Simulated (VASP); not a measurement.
Input of a VASP 6.6.1 run:

File POSCAR:

```
Mo
1.0
   -1.6338400000      1.6338400000      1.6966800000
    1.6338400000     -1.6338400000      1.6966800000
    1.6338400000      1.6338400000     -1.6966800000
Mo
1
Direct
    0.0000000000      0.0000000000      0.0000000000
```

File INCAR.step1:

```
SYSTEM = Mo
PREC = Accurate ; ENCUT = 520
ISMEAR = 0 ; SIGMA = 0.15
LREAL = .False. ; LASPH = .True.
NELM = 100 ; NBANDS = 13
GGA = PE ; ALGO = Normal
EDIFF = 1E-4 ; LWAVE = .True.
LCHARG = .False.
```

File INCAR.step2:

```
SYSTEM = Mo
PREC = Accurate ; ENCUT = 520
EDIFF = 1E-6 ; ISMEAR = 0
SIGMA = 0.15 ; LREAL = .False.
LASPH = .True. ; NELM = 100
ALGO = Normal ; ISIF = 2
LWAVE = .False. ; LCHARG = .False.
METAGGA = R2SCAN ; LMIXTAU = .True.
NBANDS = 13 ; ISTART = 1
```

KPOINTS

```
Automatic mesh
0
Gamma
  22 22 22
  0 0 0
```

Potentials or basis: VASP PAW PBE potentials, release 64 (Mo_sv).

Launch:

```sh
$ cat potpaw_PBE.64/Mo_sv/POTCAR > POTCAR
$ cp INCAR.step1 INCAR
$ mpirun -np 1 vasp_std > vasp.out
$ cp INCAR.step2 INCAR
$ mpirun -np 1 vasp_std > vasp.out
```

**Question.** Predict the pressure.

**Answer.** -28.6 GPa.

**Question.** Estimate the band gap on the k mesh.

**Answer.** Zero (bands 7 and 8 overlap by 4.25 eV).

Stress tensor (GPa, compression positive):
```
-25.67   0.00   0.00
  0.00 -25.67   0.00
  0.00   0.00 -34.40
```

Caveat: the cell differs from its parent crystal (strain +0.040 along x and y, +0.080 along z); the stress differs along the axes, from -34 to -26 GPa; the PAW data sets were made with another functional, which shifts forces and pressure a little.

Time and hardware: the r2SCAN single point behind this needed 6.5 min on one MPI rank of Intel Xeon 6975P-C (Granite Rapids). The host was shared with other jobs, which can slow a run.
